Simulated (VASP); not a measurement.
# C (P6_3/mmc) in VASP: a series of runs

C is run at these levels: LDA; tasks: single point.

Everything below comes from runs of VASP 6.6.1. Logs are shortened: lines on timing, memory, paths and dates and some standing lists are left out, and cuts for length are marked.

### 1 The cell of the first run

It takes space group P6_3/mmc (No. 194, hexagonal). Conventional cell: a = 1.695 Å, b = 1.695 Å, c = 12.104 Å, α = 90.00°, β = 90.00°, γ = 120.00°. Within 2.3 Å of C (site symmetry -3m) lie 6 C at 1.70 Å. C (site symmetry -6m2) has 6 C at 1.70 Å within 2.3 Å.

### 2 Single point, LDA (7.53 Å³/atom)

File INCAR:

```
PREC = Accurate
ENCUT = 600
EDIFF = 1E-6
ISMEAR = -1
SIGMA = 0.1
LREAL = F
LASPH = T
NELM = 120
ALGO = Normal
ISIF = 2
LWAVE = F
LCHARG = F
GGA = CA
NBANDS = 16
GGA_COMPAT = F
```

File KPOINTS:

```
Automatic mesh
0
Gamma
  24 24 3
```

File POSCAR:

```
C
1.0
    1.6953167673      0.0000000000      0.0000000000
   -0.8476583836      1.4681873880      0.0000000000
    0.0000000000      0.0000000000     12.1038970969
C
4
Direct
    0.0000000000      1.0000000000      0.0000000000
    1.0000000000      1.0000000000      0.5000000000
    0.3333333333      0.6666666667      0.2500000000
    0.6666666667      0.3333333333      0.7500000000
```

Potentials or basis: VASP PAW LDA potentials, release 64 (C).

On the command line:

```console
$ cat potpaw_LDA.64/C/POTCAR > POTCAR
$ mpirun -np 1 vasp_std > vasp.out
```

OUTCAR:

```text
PREC = Accurate
   ENCUT = 600
   EDIFF = 1E-6
   ISMEAR = -1
   LREAL = F
   LASPH = T
   NELM = 120
   ISIF = 2
   GGA = CA

 ion  position               nearest neighbor table
   1  0.000  0.000  0.000-
   2  0.000  0.000  0.500-
   3  0.333  0.667  0.250-
   4  0.667  0.333  0.750-

  LATTYP: Found a hexagonal cell.
 ALAT       =     1.6953167673
 C/A-ratio  =     7.1396079661

  Lattice vectors:

 A1 = (   1.6953167673,   0.0000000000,   0.0000000000)
 A2 = (  -0.8476583836,   1.4681873880,   0.0000000000)
 A3 = (   0.0000000000,   0.0000000000,  12.1038970969)

Analysis of symmetry for initial positions (statically):
=====================================================================
 Subroutine PRICEL returns:
 Original cell was already a primitive cell.

 Routine SETGRP: Setting up the symmetry group for a
 hexagonal supercell.

 Subroutine GETGRP returns: Found 24 space group operations
 (whereof 12 operations were pure point group operations)
 out of a pool of 24 trial point group operations.

The static configuration has the point symmetry D_3d.
 The point group associated with its full space group is D_6h.

Analysis of symmetry for dynamics (positions and initial velocities):
=====================================================================
 Subroutine PRICEL returns:
 Original cell was already a primitive cell.

 Routine SETGRP: Setting up the symmetry group for a
 hexagonal supercell.

 Subroutine GETGRP returns: Found 24 space group operations
 (whereof 12 operations were pure point group operations)
 out of a pool of 24 trial point group operations.

The dynamic configuration has the point symmetry D_3d.
 The point group associated with its full space group is D_6h.

 Subroutine INISYM returns: Found 24 space group operations
 (whereof 12 operations are pure point group operations),
 and found     1 'primitive' translations

----------------------------------------------------------------------------------------

                                     Primitive cell

  volume of cell :      30.1271

  direct lattice vectors                    reciprocal lattice vectors
     1.695316767  0.000000000  0.000000000     0.589860266  0.340555984  0.000000000
    -0.847658384  1.468187388  0.000000000     0.000000000  0.681111967  0.000000000
     0.000000000  0.000000000 12.103897097     0.000000000  0.000000000  0.082618019

  length of vectors
     1.695316767  1.695316767 12.103897097     0.681111967  0.681111967  0.082618019

  position of ions in fractional coordinates (direct lattice)
     0.000000000  0.000000000  0.000000000
     0.000000000  0.000000000  0.500000000
     0.333333333  0.666666667  0.250000000
     0.666666667  0.333333333  0.750000000

  ion indices of the primitive-cell ions
   primitive index   ion index
                 1           1
                 2           2
                 3           3
                 4           4

----------------------------------------------------------------------------------------

 KPOINTS: Automatic mesh

Automatic generation of k-mesh.
 Grid dimensions read from file:
 generate k-points for:   24   24    3

 Generating k-lattice:

  Cartesian coordinates                     Fractional coordinates (reciprocal lattice)
     0.024577511  0.014189833  0.000000000     0.041666667 -0.000000000  0.000000000
     0.000000000  0.028379665  0.000000000     0.000000000  0.041666667  0.000000000
     0.000000000  0.000000000  0.027539340     0.000000000  0.000000000  0.333333333

  Length of vectors
     0.028379665  0.028379665  0.027539340

  Shift w.r.t. Gamma in fractional coordinates (k-lattice)
     0.000000000  0.000000000  0.000000000

 Subroutine IBZKPT returns following result:
 ===========================================

 Found    122 irreducible k-points:

 Following reciprocal coordinates:
            Coordinates               Weight
  0.000000  0.000000  0.000000      1.000000
  0.041667  0.000000  0.000000      6.000000
  0.083333  0.000000  0.000000      6.000000
  0.125000  0.000000  0.000000      6.000000
  0.166667  0.000000  0.000000      6.000000
  0.208333  0.000000  0.000000      6.000000
[... 16 lines left out ...]
  0.416667  0.041667  0.000000     12.000000
  0.458333  0.041667  0.000000     12.000000
 [... further k-points ...]
   k-points           NKPTS =    122   k-points in BZ     NKDIM =    122   number of bands    NBANDS=     16
   number of dos      NEDOS =    301   number of ions     NIONS =      4
   total plane-waves  NPLWV =  19208
   dimension x,y,z NGX =    14 NGY =   14 NGZ =   98
   dimension x,y,z NGXF=    28 NGYF=   28 NGZF=  196
   ions per type =               4
   NGX,Y,Z   is equivalent  to a cutoff of  13.73, 13.73, 13.46 a.u.
   NGXF,Y,Z  is equivalent  to a cutoff of  27.46, 27.46, 26.92 a.u.
 SYSTEM =  unknown system
   PREC   = accura    normal or accurate (medium, high low for compatibility)
   ISTART =      0    job   : 0-new  1-cont  2-samecut
   ICHARG =      2    charge: 1-file 2-atom 10-const
   ISPIN  =      1    spin polarized calculation?
   LNONCOLLINEAR =      F non collinear calculations
   LSORBIT =      F    spin-orbit coupling
   LASPH  =      T    aspherical Exc in radial PAW
   ENCUT  =  600.0 eV  44.10 Ry    6.64 a.u.   3.39  3.39 24.17*2*pi/ulx,y,z
   NELM   =    120;   NELMIN=  2; NELMDL= -5     # of ELM steps
   EDIFF  = 0.1E-05   stopping-criterion for ELM
   LREAL  =      F    real-space projection
   EDIFFG = 0.1E-04   stopping-criterion for IOM
   NSW    =      0    number of steps for IOM
   IBRION =     -1    ionic relax: 0-MD 1-quasi-New 2-CG
   NFREE  =      0    steps in history (QN), initial steepest desc. (CG)
   ISIF   =      2    stress and relaxation
   ISYM   =      2    0-nonsym 1-usesym 2-fastsym
   POTIM  = 0.5000    time-step for ionic-motion
   TEBEG  =    0.0;   TEEND  =   0.0 temperature during run
   PSTRESS=    0.0 pullay stress
   NELECT =      16.0000    total number of electrons
   NUPDOWN=      -1.0000    fix difference up-down
   EMIN   =  10.00;   EMAX   =-10.00  energy-range for DOS
   EFERMI =   0.00;   METHOD = LEGACY
   ISMEAR =    -1;   SIGMA  =   0.10  broadening in eV -4-tet -1-fermi 0-gaus
   EFERMI_NEDOS =   21; number of points for ismear=-14 and -15
   IALGO  =     38    algorithm
   IMIX   =      4    mixing-type and parameters
     AMIX     =   0.40;   BMIX     =  1.00
     AMIX_MAG =   1.60;   BMIX_MAG =  1.00
  volume/ion in A,a.u.               =       7.53        50.83
  Fermi-wavevector in a.u.,A,eV,Ry     =   1.325752  2.505308 23.913851  1.757618
  Thomas-Fermi vector in A             =   2.455190
   LORBIT       =      0    0 simple, 1 ext, 2 COOP (PROOUT), +10 PAW based schemes
   GGA     = CA    functional components
   LHFCALC =     F    Hartree Fock is set to
   AEXX    =    0.0000 exact exchange contribution
   IVDW    =     0    specifies the selected vdW correction
   LEPSILON=     F    determine dielectric tensor
   LRPA    =     F    only Hartree local field effects (RPA)
 non-spin polarized calculation
  energy-cutoff  :      600.00
  volume of cell :       30.13
 maximum number of plane-waves:      1038
 NGX is ok and might be reduce to    14

 number of electron      16.0000002 magnetization

 Free energy of the ion-electron system (eV)
  ---------------------------------------------------
  ext. energy  EPLUGINS =         0.00000000
  ---------------------------------------------------
  free energy    TOTEN  =       -24.76474137 eV

  energy without entropy =      -24.72493244  energy(sigma->0) =      -24.74483691

 E-fermi :   7.3599     XC(G=0): -11.9657

 val. band max:        7.3521326707   @ k =   0.3750   0.0833   0.0000
 cond. band min:       7.3609594906   @ k =   0.3333   0.0833   0.3333
 fundamental gap:      0.0088268199
 Fermi energy:         7.3598930572

 k-point     1 :       0.0000    0.0000    0.0000
  band No.  band energies     occupation
      1     -14.5550      2.00000
      2     -14.2754      2.00000
      3     -14.2752      2.00000
      4     -13.9606      2.00000
      5      -3.1175      2.00000
      6      -1.6754      2.00000
[... 8 lines left out ...]
     15      23.8272      0.00000
     16      23.8273      0.00000

 k-point     2 :       0.0417    0.0000    0.0000
  band No.  band energies     occupation
      1     -14.4646      2.00000
      2     -14.1861      2.00000
      3     -14.1859      2.00000
      4     -13.8728      2.00000
      5      -3.0057      2.00000
      6      -1.5663      2.00000
[... 8 lines left out ...]
     15      23.5515      0.00000
     16      23.5696      0.00000

 k-point     3 :       0.0833    0.0000    0.0000
  band No.  band energies     occupation
      1     -14.1937      2.00000
      2     -13.9187      2.00000
      3     -13.9184      2.00000
      4     -13.6097      2.00000
      5      -2.6706      2.00000
      6      -1.2397      2.00000
[... 8 lines left out ...]
     15      22.7404      0.00000
     16      22.7823      0.00000

 k-point     4 :       0.1250    0.0000    0.0000
  band No.  band energies     occupation
      1     -13.7433      2.00000
      2     -13.4738      2.00000
      3     -13.4735      2.00000
      4     -13.1722      2.00000
      5      -2.1142      2.00000
      6      -0.6978      2.00000
[... 8 lines left out ...]
     15      21.4960      0.00000
     16      21.5307      0.00000
[... 324 lines left out ...]
 k-point    22 :       0.3750    0.0417    0.0000
  band No.  band energies     occupation
      1      -6.7473      2.00000
      2      -6.5777      2.00000
      3      -6.5774      2.00000
      4      -6.3963      2.00000
      5       5.8477      2.00000
      6       5.9364      2.00000
[... 8 lines left out ...]
     15      17.2105      0.00000
     16      17.2357      0.00000

 k-point    23 :       0.4167    0.0417    0.0000
  band No.  band energies     occupation
      1      -5.3610      2.00000
      2      -5.2290      2.00000
      3      -5.2287      2.00000
      4      -5.0906      2.00000
      5       3.9405      2.00000
      6       4.0743      2.00000
[... 8 lines left out ...]
     15      16.8861      0.00000
     16      16.9129      0.00000

 k-point    24 :       0.4583    0.0417    0.0000
  band No.  band energies     occupation
      1      -4.3396      2.00000
      2      -4.2671      2.00000
      3      -4.2670      2.00000
      4      -4.1938      2.00000
      5       2.6802      2.00000
      6       2.8246      2.00000
[... 8 lines left out ...]
     15      16.7240      0.00000
     16      16.7496      0.00000

 [... further k-points ...]

------------------------ aborting loop because EDIFF is reached ----------------------------------------

  FORCE on cell =-STRESS in cart. coord.  units (eV):
  Direction    XX          YY          ZZ          XY          YZ          ZX
  --------------------------------------------------------------------------------------
  -------------------------------------------------------------------------------------
  Total       -0.2372370     -0.2372370     -0.0723439     -0.0000000      0.0000000      0.0000000
  in kB      -12.6163997    -12.6163997     -3.8472891     -0.0000000      0.0000000      0.0000000
  external PRESSURE =      -9.6933628 kB  Pullay stress =       0.0000000 kB

 VOLUME and BASIS-vectors are now :
 -----------------------------------------------------------------------------
  energy-cutoff  :      600.00
  volume of cell :       30.13
      direct lattice vectors                 reciprocal lattice vectors
     1.695316767  0.000000000  0.000000000     0.589860266  0.340555984  0.000000000
    -0.847658384  1.468187388  0.000000000     0.000000000  0.681111967  0.000000000
     0.000000000  0.000000000 12.103897097     0.000000000  0.000000000  0.082618019

 POSITION                                       TOTAL-FORCE (eV/Angst)
 -----------------------------------------------------------------------------------
      0.00000      0.00000      0.00000        -0.000000      0.000000      0.000000
      0.00000      0.00000      6.05195        -0.000000      0.000000      0.000000
     -0.00000      0.97879      3.02597         0.000000     -0.000000      0.000000
      0.84766      0.48940      9.07792        -0.000000      0.000000     -0.000000
 -----------------------------------------------------------------------------------
    total drift:                               -0.000000      0.000000      0.000000

  FREE ENERGIE OF THE ION-ELECTRON SYSTEM (eV)
  ---------------------------------------------------
  free  energy   TOTEN  =       -24.7647413702 eV

  energy  without entropy=      -24.7249324418  energy(sigma->0) =      -24.74483691
```

It took 45 s on 1 thread of Intel Xeon 8481C, shared host; peak memory 0.17 GiB.

Results:

- Free energy: -24.7647 eV
- Pressure: -1.0 GPa
- Band gap on the k mesh: zero (bands 8 and 9 overlap by 2.38 eV)

### 3 Single point, LDA (8.13 Å³/atom)

This run uses another cell than the first one, of 8.13 Å³/atom.

File INCAR:

```
ALGO     = Normal         # electronic algorithm
EDIFF    = 1E-6           # SCF threshold, eV
ENCUT    = 600            # plane-wave cutoff, eV
GGA      = CA             # functional
GGA_COMPAT= False        
ISIF     = 2              # what is computed and relaxed
ISMEAR   = -1             # smearing method
LASPH    = True           # aspherical terms in the spheres
LCHARG   = False          # write CHGCAR
LREAL    = False          # projectors in reciprocal space
LWAVE    = False          # write WAVECAR
NBANDS   = 16             # bands
NELM     = 120            # most SCF steps
PREC     = Accurate       # precision mode
SIGMA    = 0.1            # smearing width, eV
```

File KPOINTS:

```
k-points
0
Gamma
  24 24 3
```

File POSCAR:

```
C
1.0
    1.7393705365      0.0000000000      0.0000000000
   -0.8696852682      1.5063390712      0.0000000000
    0.0000000000      0.0000000000     12.4184237381
C
4
Direct
    0.0000000000      1.0000000000      0.0000000000
    1.0000000000      1.0000000000      0.5000000000
    0.3333333333      0.6666666667      0.2500000000
    0.6666666667      0.3333333333      0.7500000000
```

Potentials or basis: VASP PAW LDA potentials, release 64 (C).

On the command line:

```console
$ cat potpaw_LDA.64/C/POTCAR > POTCAR
$ mpirun -np 1 vasp_std > vasp.out
```

It used 50 s of CPU time on 1 thread of Intel Xeon 8481C, with other jobs on the host.

Results (log left out):

```yaml
Free_energy: -24.6521 eV
Pressure: -13.3 GPa
Band_gap_on_the_k_mesh: zero (bands 8 and 9 overlap by 2.12 eV)
```

Stress tensor (GPa, compression positive):
```
-19.23   0.00   0.00
  0.00 -19.23   0.00
  0.00   0.00  -1.44
```

Levels at points of the mesh, in eV from the Fermi level:
```tsv
k point	band 4	band 5	band 6	band 7	band 8	band 9	band 10	band 11	band 12	band 13
(0.00, 0.00, 0.00)	-20.40	-9.62	-8.30	-8.30	-6.60	4.08	7.65	7.65	12.51	15.23
(0.50, 0.00, 0.00)	-10.75	-5.05	-4.92	-4.92	-4.78	1.87	2.22	2.26	2.61	9.02
```

Caveat: the stress differs along the axes, from -19 to -1 GPa.

### 4 Single point, LDA (7.23 Å³/atom)

This run uses another cell than the first one, of 7.23 Å³/atom.

File INCAR:

```
PREC = Accurate
ENCUT = 600
EDIFF = 1E-6
ISMEAR = -1
SIGMA = 0.1
LREAL = False
LASPH = True
NELM = 120
ALGO = Normal
ISIF = 2
LWAVE = False
LCHARG = False
GGA = CA
NBANDS = 16
GGA_COMPAT = False
```

File KPOINTS:

```
Automatic mesh
0
Gamma
  24 24 3
```

File POSCAR:

```
C
1.0
    1.6724042726      0.0000000000      0.0000000000
   -0.8362021363      1.4483445854      0.0000000000
    0.0000000000      0.0000000000     11.9403108667
C
4
Direct
    0.0000000000      1.0000000000      0.0000000000
    1.0000000000      1.0000000000      0.5000000000
    0.3333333333      0.6666666667      0.2500000000
    0.6666666667      0.3333333333      0.7500000000
```

On the command line:

```console
$ cat potpaw_LDA.64/C/POTCAR > POTCAR
$ mpirun -np 1 vasp_std > vasp.out
```

Wall time 28 s (1 thread of Intel Xeon 8481C, shared host); peak memory 0.16 GiB.

It converged, with:

* Free energy: -24.7377 eV
* Pressure: 7.7 GPa
* Band gap on the k mesh: zero (bands 8 and 9 overlap by 2.45 eV)

Stress tensor (GPa, compression positive):
```
11.44  0.00  0.00
 0.00 11.44  0.00
 0.00  0.00  0.24
```

Levels at points of the mesh, in eV from the Fermi level:
| k point | band 6 | band 7 | band 8 | band 9 | band 10 | band 11 |
| --- | --- | --- | --- | --- | --- | --- |
| (0.00, 0.00, 0.00) | -9.45 | -9.45 | -7.50 | 3.73 | 7.71 | 7.71 |
| (0.50, 0.00, 0.00) | -4.64 | -4.63 | -4.46 | 1.91 | 2.33 | 2.38 |

Caveat: the stress differs along the axes, from 0 to 11 GPa.

### 5 Summary

| cell | gap on the mesh (eV) | pressure (GPa) |
| --- | --- | --- |
| a = 1.695, b = 1.695, c = 12.104 Å, angles 90.0, 90.0, 120.0°, 4 atoms | none | -1.0 |
| a = 1.739, b = 1.739, c = 12.418 Å, angles 90.0, 90.0, 120.0°, 4 atoms | none | -13.3 |
| a = 1.672, b = 1.672, c = 11.940 Å, angles 90.0, 90.0, 120.0°, 4 atoms | none | 7.7 |

Alike in all rows: task single point; level LDA; potentials or basis VASP PAW LDA potentials, release 64 (C); no spin polarisation; k mesh 24 × 24 × 3; cutoff (eV) 600; smearing fermi-dirac 0.1 eV.

Caveats: the stress differs along the axes, from -19 to -1 GPa (at least some runs); the stress differs along the axes, from 0 to 11 GPa (at least some runs).

Total energies depend on the potentials used, so only differences within one code and one set of settings carry meaning.

The gap in the log of VASP goes by the Fermi energy; the results here count the filled bands.